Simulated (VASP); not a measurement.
Write the native input for VASP 6.6.1 that does the following.

| Item | Value |
| --- | --- |
| Task | single point |
| Functional | LDA |
| Potentials or basis | VASP PAW LDA potentials, release 64 (S, W_sv) |
| Cutoff | 400 eV |
| k mesh | 12 × 12 × 1 |
| Occupations | gaussian, width 0.04 eV |
| Spin | no spin polarisation |
| Dipole correction | yes |
| Further INCAR settings | ALGO = Normal; EDIFF = 1e-06; NBANDS = 20; NELMDL = -8 |

The structure of WS2 (l.a) lies in POSCAR:

```
WS2
1.0
    3.1555169384      0.0000000000      0.0000000000
   -1.5777584692      2.7327578307      0.0000000000
    0.0000000000      0.0000000000     24.3400000000
S W
2 1
Direct
    0.6666666667      0.3333333333      0.3085836271
    0.6666666667      0.3333333333      0.4359296786
    0.3333333333      0.6666666667      0.3722561074
```

One way to write it, as run:

INCAR

```
SYSTEM = WS2
ALGO = Normal
DIPOL = 0.5 0.5 0.372
EDIFF = 1E-6
ENCUT = 400
GGA = CA
GGA_COMPAT = .False.
IDIPOL = 3
ISIF = 2
ISMEAR = 0
LASPH = .True.
LCHARG = .False.
LDIPOL = .True.
LREAL = .False.
LWAVE = .False.
NBANDS = 20
NELM = 120
NELMDL = -8
PREC = Accurate
SIGMA = 0.04
```

KPOINTS

```
k-points
0
Gamma
  12 12 1
  0 0 0
```

Potentials or basis: VASP PAW LDA potentials, release 64 (S, W_sv).

Launch:

```sh
$ cat potpaw_LDA.64/S/POTCAR potpaw_LDA.64/W_sv/POTCAR > POTCAR
$ mpirun -np 1 vasp_std > vasp.out
```

Results of the run:

```yaml
Largest_force: 0.041 eV/Å
Band_gap_on_the_k_mesh: 1.86 eV, direct
```

Caveat: spin-orbit coupling is left out, which moves the levels of the heavy elements.

Wall time 2.8 min on 1 thread of AMD EPYC 7R13, with other jobs on the host, peak memory 0.22 GiB.
